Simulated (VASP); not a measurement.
Crystal: CoO.

```
Co O
1.0
    -1.50800    1.50800    2.10725
     1.50800   -1.50800    2.10725
     1.50800    1.50800   -2.10725
Co O
1 1
Direct
  0.00000 0.00000 0.00000
  0.50000 0.50000 0.00000
```

```yaml
Program: VASP 6.6.1
Task: relaxation of cell and atoms
Functional: LDA
Potentials_or_basis: VASP PAW LDA potentials, release 64 (Co, O)
Cutoff: 600 eV
k_mesh: 20 × 20 × 20
Occupations: gaussian, width 0.1 eV
Spin: collinear spin, ferromagnetic start
Starting_moments: "[2.74, 0.38] μB"
```

At the start: pressure -20.1 GPa; volume 9.58 Å³/atom.

How do energy, volume and symmetry change on relaxing?

Over 6 steps the energy falls by 87.9 meV/atom and the volume is 8.36 Å³/atom (-12.8 %); space group Fm-3m (No. 225, to 0.1 Å) before and after; moment 1.92 μB per cell.

Step by step:
| step | energy change (eV) | largest force (eV/Å) | pressure (GPa) | volume (Å³) |
| --- | --- | --- | --- | --- |
| 1 | 0.0000 | 0.0000 | -20.07 | 19.17 |
| 2 | -0.1587 | 0.0000 | 7.92 | 16.03 |
| 3 | -0.1748 | 0.0000 | 0.66 | 16.67 |
| 4 | -0.1749 | 0.0000 | -0.06 | 16.73 |
| 5 | -0.1754 | 0.0000 | -0.14 | 16.73 |
| 6 | -0.1758 | 0.0000 | -0.05 | 16.72 |

Final structure:
```xyz
2
Lattice="-1.4349 1.4349 2.0301 1.4349 -1.4349 2.0301 1.4349 1.4349 -2.0301" Properties=species:S:1:pos:R:3 pbc="T T T"
Co    0.0000    0.0000    0.0000
O     0.0000    0.0000    2.0301
```

Caveat: a cell with one magnetic atom can't hold antiferromagnetic order, which such compounds often take.

Timing: the LDA cell relaxation behind this (2 atoms in its input) took 8.7 min of wall time on 4 MPI ranks of virtual AMD Turin. Launch command: `mpirun -np 4 vasp_std > vasp.out`. The host was shared, so the time is rough.
